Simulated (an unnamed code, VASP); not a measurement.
# One calculation of Rh, two programs

```xyz
1
Lattice="0.0000 1.9000 1.9000 1.9000 0.0000 1.9000 1.9000 1.9000 0.0000" Properties=species:S:1:pos:R:3 pbc="T T T"
Rh    0.0000    0.0000    0.0000
```

Alike in both runs: functional r2SCAN; k mesh 18 × 18 × 18; occupations gaussian, width 0.1 eV; no spin polarisation.

The unnamed code relaxed the structure, and its values are those at the end. VASP's run is a single point on that final structure, the one shown.

```csv
,VASP,unnamed code
version,VASP 6.6.1,unnamed code
potentials or method,"VASP PAW PBE potentials, release 64 (Rh_sv_GW)","scalar-relativistic, plane waves, PAW"
plane-wave cutoff (eV),680,500
valence electrons in the cell,17,17
```

```csv
,VASP,unnamed code,unnamed code less VASP
gap on the k mesh at the Fermi level (eV),none,none,-
pressure (GPa),0.0,0.0,-0.03
```

VASP's potentials were made for PBE, not for r2SCAN. A gap of «none» marks a metal or a gap that the smearing closes. The functional is the same, so the differences come from potentials, cutoffs and numerics.

How long it took:

- unnamed code: 3.9 s of wall time on 4 threads of an Intel Xeon 6975P-C (Granite Rapids), started by `dft run input.yaml --threads 4 --pin off --max-ram 12288MiB --backend cpu --events-out ev --progress --plain --runs-dir out`.

Each run was timed once on a shared host, so it is rough. The unnamed code's time covers its whole relaxation, of 5 steps. The unnamed code was a development build. These times show the scale of the cost.
